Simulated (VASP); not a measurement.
# Si8N (a cell with a defect) in VASP: further runs

Si8N (a cell with a defect) is run at these levels: PBE; tasks: single point.

Everything below comes from runs of VASP 6.6.1. Logs are shortened: lines on timing, memory, paths and dates and some standing lists are left out, and cuts for length are marked.

**1. The cell of the first run**

The cell holds a defect, 9 atoms: a = 5.770 Å, b = 5.770 Å, c = 5.770 Å, α = 109.85°, β = 109.85°, γ = 109.85°.

**2. Single point, PBE**

INCAR

```
PREC = Accurate
ENCUT = 520
EDIFF = 1E-6
ISMEAR = 0
SIGMA = 0.15
LREAL = F
LASPH = T
NELM = 120
ALGO = Normal
ISIF = 2
LWAVE = F
LCHARG = F
GGA = PE
NBANDS = 28
GGA_COMPAT = F
```

KPOINTS

```
regular mesh
0
Gamma
  6 6 6
```

POSCAR

```
Si8N
1.0
    4.7218258405      2.7261474201      1.8874557466
   -4.7218258405      2.7261474201      1.8874557466
    0.0000000000     -5.4522948402      1.8874557466
Si N
8 1
Direct
    0.0198044603      0.7179030939      0.5216794332
    0.9801955397      0.2820969061      0.4783205668
    0.7140043589      0.7140043589      0.7140043589
    0.2820969061      0.4783205668      0.9801955397
    0.4783205668      0.9801955397      0.2820969061
    0.7179030939      0.5216794332      0.0198044603
    0.2859956411      0.2859956411      0.2859956411
    0.5216794332      0.0198044603      0.7179030939
    0.3845697605      0.4383460998     -0.3968622063
```

Potentials or basis: VASP PAW PBE potentials, release 64 (Si, N).

Command:

```bash
cat potpaw_PBE.64/Si/POTCAR potpaw_PBE.64/N/POTCAR > POTCAR
mpirun -np 1 vasp_std > vasp.out
```

OUTCAR:

```text
PREC = Accurate
   ENCUT = 520
   EDIFF = 1E-6
   ISMEAR = 0
   LREAL = F
   LASPH = T
   NELM = 120
   ISIF = 2
   GGA = PE

 ion  position               nearest neighbor table
   1  0.020  0.718  0.522-   2 2.36   3 2.38   8 2.39   6 2.39
   2  0.980  0.282  0.478-   9 1.94   1 2.36   7 2.38   5 2.39   4 2.39
   3  0.714  0.714  0.714-   9 1.73   8 2.38   1 2.38   6 2.38   7 2.42
   4  0.282  0.478  0.980-   6 2.36   7 2.38   5 2.39   2 2.39   9 2.40
   5  0.478  0.980  0.282-   8 2.36   7 2.38   4 2.39   2 2.39
   6  0.718  0.522  0.020-   9 2.27   4 2.36   3 2.38   8 2.39   1 2.39
   7  0.286  0.286  0.286-   9 1.52   5 2.38   2 2.38   4 2.38   3 2.42
   8  0.522  0.020  0.718-   5 2.36   3 2.38   6 2.39   1 2.39
   9  0.385  0.438  0.603-   7 1.52   3 1.73   2 1.94   6 2.27   4 2.40

  LATTYP: Found a trigonal (rhomboedric) cell.
 ALAT       =     5.7697494070
 COS(alpha) =    -0.3394793489

  Lattice vectors:

 A1 = (   4.7218258405,   2.7261474201,   1.8874557466)
 A2 = (  -4.7218258405,   2.7261474201,   1.8874557466)
 A3 = (   0.0000000000,  -5.4522948402,   1.8874557466)

Analysis of symmetry for initial positions (statically):
=====================================================================
 Subroutine PRICEL returns:
 Original cell was already a primitive cell.

 Routine SETGRP: Setting up the symmetry group for a
 trigonal (rhombohedral) supercell.

 Subroutine GETGRP returns: Found  1 space group operations
 (whereof  1 operations were pure point group operations)
 out of a pool of 12 trial point group operations.

The static configuration has the point symmetry C_1 .

Analysis of symmetry for dynamics (positions and initial velocities):
=====================================================================
 Subroutine PRICEL returns:
 Original cell was already a primitive cell.

 Routine SETGRP: Setting up the symmetry group for a
 trigonal (rhombohedral) supercell.

 Subroutine GETGRP returns: Found  1 space group operations
 (whereof  1 operations were pure point group operations)
 out of a pool of 12 trial point group operations.

The dynamic configuration has the point symmetry C_1 .

 Subroutine INISYM returns: Found  1 space group operations
 (whereof  1 operations are pure point group operations),
 and found     1 'primitive' translations

----------------------------------------------------------------------------------------

                                     Primitive cell

  volume of cell :     145.7764
[... 112 lines left out ...]
   TEBEG  =    0.0;   TEEND  =   0.0 temperature during run
   PSTRESS=    0.0 pullay stress
   NELECT =      37.0000    total number of electrons
   NUPDOWN=      -1.0000    fix difference up-down
   EMIN   =  10.00;   EMAX   =-10.00  energy-range for DOS
   EFERMI =   0.00;   METHOD = LEGACY
   ISMEAR =     0;   SIGMA  =   0.15  broadening in eV -4-tet -1-fermi 0-gaus
   EFERMI_NEDOS =   21; number of points for ismear=-14 and -15
   IALGO  =     38    algorithm
   IMIX   =      4    mixing-type and parameters
     AMIX     =   0.40;   BMIX     =  1.00
     AMIX_MAG =   1.60;   BMIX_MAG =  1.00
  volume/ion in A,a.u.               =      16.20       109.31
  Fermi-wavevector in a.u.,A,eV,Ry     =   1.036525  1.958748 14.617873  1.074383
  Thomas-Fermi vector in A             =   2.170919
   LORBIT       =      0    0 simple, 1 ext, 2 COOP (PROOUT), +10 PAW based schemes
   GGA     = PE    functional components
   LHFCALC =     F    Hartree Fock is set to
   AEXX    =    0.0000 exact exchange contribution
   IVDW    =     0    specifies the selected vdW correction
   LEPSILON=     F    determine dielectric tensor
   LRPA    =     F    only Hartree local field effects (RPA)
 non-spin polarized calculation
 Gauss-broadening in eV      SIGMA  =   0.15
  energy-cutoff  :      520.00
  volume of cell :      145.78
 maximum number of plane-waves:      3961
 NGX is ok and might be reduce to    48

 number of electron      36.9999999 magnetization

 Free energy of the ion-electron system (eV)
  ---------------------------------------------------
  ext. energy  EPLUGINS =         0.00000000
  ---------------------------------------------------
  free energy    TOTEN  =       -46.54937201 eV

  energy without entropy =      -46.51800913  energy(sigma->0) =      -46.53369057

 E-fermi :   7.3381     XC(G=0): -10.2404

 val. band max:        7.3339693074   @ k =   0.1667  -0.3333   0.1667
 cond. band min:       7.3397127230   @ k =   0.5000   0.0000  -0.1667
 fundamental gap:      0.0057434156
 Fermi energy:         7.3380889514

 k-point     1 :       0.0000    0.0000    0.0000
  band No.  band energies     occupation
      1     -11.0849      2.00000
      2      -4.1422      2.00000
      3      -3.0283      2.00000
      4      -1.9699      2.00000
      5      -0.8251      2.00000
      6      -0.1815      2.00000
[... 733 lines left out ...]
     27      11.7705      0.00000
     28      12.0379      0.00000

 [... further k-points ...]

------------------------ aborting loop because EDIFF is reached ----------------------------------------

  FORCE on cell =-STRESS in cart. coord.  units (eV):
  Direction    XX          YY          ZZ          XY          YZ          ZX
  --------------------------------------------------------------------------------------
  -------------------------------------------------------------------------------------
  Total        6.0849987     11.4793655     14.1901113      1.9842553     -7.4403752     -1.4574813
  in kB       66.8780721    126.1656521    155.9585014     21.8082489    -81.7745365    -16.0186623
  external PRESSURE =     116.3340752 kB  Pullay stress =       0.0000000 kB

 VOLUME and BASIS-vectors are now :
 -----------------------------------------------------------------------------
  energy-cutoff  :      520.00
  volume of cell :      145.78
      direct lattice vectors                 reciprocal lattice vectors
     4.721825841  2.726147420  1.887455747     0.105891241  0.061136337  0.176604582
    -4.721825841  2.726147420  1.887455747    -0.105891241  0.061136337  0.176604582
     0.000000000 -5.452294840  1.887455747     0.000000000 -0.122272673  0.176604582

 POSITION                                       TOTAL-FORCE (eV/Angst)
 -----------------------------------------------------------------------------------
     -3.29630     -0.83325      2.37704        -0.235103     -0.060836     -0.268186
      3.29630      0.83325      3.28533        -0.665095     -0.640484      0.335740
      0.00000      0.00000      4.04295        -0.514429      0.289715      3.307473
     -0.92653     -3.27130      3.28533        -0.316970     -0.557764      0.384652
     -2.36977      2.43805      3.28533         0.164543      0.040506     -0.764207
      0.92653      3.27130      2.37704         0.442445     -0.396739      0.261398
      0.00000      0.00000      1.61941         2.392545      6.312522     -8.286406
      2.36977     -2.43805      2.37704        -0.078208      0.186010      0.630789
     -0.25392     -1.04510      2.69161        -1.189728     -5.172931      4.398746
 -----------------------------------------------------------------------------------
    total drift:                                0.000083     -0.000060     -0.000156

  FREE ENERGIE OF THE ION-ELECTRON SYSTEM (eV)
  ---------------------------------------------------
  free  energy   TOTEN  =       -46.5493720144 eV

  energy  without entropy=      -46.5180091337  energy(sigma->0) =      -46.53369057
```

Run time: 12 min. Hardware: 1 thread of Oxide Virtual Turin-like, shared host; peak memory 0.5 GiB.

Results:

```yaml
Free_energy: -46.5494 eV
Pressure: 11.6 GPa
Largest_force: 10.688 eV/Å
Band_gap_on_the_k_mesh: zero (an odd number of electrons rules out a gap without spin polarisation)
```

Forces in eV/Å, atoms in the order of the input:
```
Si  -0.235 -0.061 -0.268
Si  -0.665 -0.640  0.336
Si  -0.514  0.290  3.307
Si  -0.317 -0.558  0.385
Si   0.165  0.041 -0.764
Si   0.442 -0.397  0.261
Si   2.393  6.313 -8.286
Si  -0.078  0.186  0.631
N   -1.190 -5.173  4.399
```

Stress tensor (GPa, compression positive):
```
 6.69  2.18 -1.60
 2.18 12.62 -8.18
-1.60 -8.18 15.60
```

Levels at points of the mesh, in eV from the Fermi level:
```
           k point  band 15  band 16  band 17  band 18  band 19  band 20  band 21  band 22
(0.00, 0.00, 0.00)    -2.57    -1.70    -1.11    -0.84     0.74     0.86     2.15     2.79
(0.50, 0.00, 0.00)    -1.96    -1.90    -1.36    -0.65     0.17     0.63     1.91     2.05
(0.00, 0.50, 0.00)    -2.23    -1.60    -1.44    -0.65    -0.24     0.88     1.56     2.09
(0.00, 0.00, 0.50)    -1.89    -1.61    -0.98    -0.78    -0.25     0.60     1.46     2.11
(0.50, 0.50, 0.00)    -1.89    -1.62    -0.97    -0.48     0.23     0.55     0.97     1.58
(0.50, 0.00, 0.50)    -1.75    -1.46    -1.29    -0.94    -0.04     0.64     1.22     1.88
(0.00, 0.50, 0.50)    -2.00    -1.58    -0.96    -0.63     0.01     0.74     1.21     1.82
(0.50, 0.50, 0.50)    -1.31    -0.90    -0.59     0.08     0.65     0.94     2.28     2.63
```

Caveat: an odd number of electrons without spin polarisation forces a metal; a magnetic or distorted state may lie lower.

(Part 1 of 3 ends here.)
